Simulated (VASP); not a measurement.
Wanted: the native input for a VASP 6.6.1 run.

| Item | Value |
| --- | --- |
| Task | single point |
| Functional | r2SCAN |
| Potentials or basis | VASP PAW PBE potentials, release 64 (Bi_d) |
| Cutoff | 550 eV |
| k mesh | 14 × 14 × 14 |
| Occupations | gaussian, width 0.05 eV |
| Spin | no spin polarisation |
| Dipole correction | no |
| Further INCAR settings | ALGO = Normal; EDIFF = 1e-06; NBANDS = 14 |

Crystal: Bi.

```
CELL_PARAMETERS angstrom
0.00000 2.50816 2.50816
2.50816 0.00000 2.50816
2.50816 2.50816 0.00000
ATOMIC_POSITIONS crystal
Bi 0.00000 0.00000 0.00000
```

This isn't the form of Bi at room conditions, which is rhombohedral.

These files were run (other wordings do the same):

POSCAR

```
Bi
1.0
    0.0000000000      2.5081646919      2.5081646919
    2.5081646919      0.0000000000      2.5081646919
    2.5081646919      2.5081646919      0.0000000000
Bi
1
Direct
    0.0000000000      0.0000000000      0.0000000000
```

INCAR.step1

```
PREC = Accurate ; ENCUT = 550
ISMEAR = 0 ; SIGMA = 0.05
LREAL = False ; LASPH = True
NELM = 120 ; NBANDS = 14
GGA = PE ; ALGO = Normal
EDIFF = 1E-5 ; LWAVE = True
LCHARG = False ; GGA_COMPAT = False
```

INCAR.step2

```
PREC = Accurate ; ENCUT = 550
EDIFF = 1E-6 ; ISMEAR = 0
SIGMA = 0.05 ; LREAL = False
LASPH = True ; NELM = 120
ALGO = Normal ; ISIF = 2
LWAVE = False ; LCHARG = True
METAGGA = R2SCAN ; LMIXTAU = True
LELF = True ; LVHAR = True
NBANDS = 14 ; ISTART = 1
GGA_COMPAT = False
```

KPOINTS

```
Automatic mesh
0
Gamma
  14 14 14
```

Potentials or basis: VASP PAW PBE potentials, release 64 (Bi_d).

Run with:

```sh
$ cat potpaw_PBE.64/Bi_d/POTCAR > POTCAR
$ cp INCAR.step1 INCAR
$ mpirun -np 1 vasp_std > vasp.out
$ cp INCAR.step2 INCAR
$ mpirun -np 1 vasp_std > vasp.out
```

It gave:

| Quantity | Value |
| --- | --- |
| Pressure | -0.4 GPa |
| Band gap on the k mesh | zero (an odd number of electrons rules out a gap without spin polarisation) |

Caveat: the PAW data sets were made with another functional, which shifts forces and pressure a little; spin-orbit coupling is left out, which moves the levels of the heavy elements.

It used 170 s of CPU time on 1 thread of Intel Xeon 8481C, with other jobs on the host.
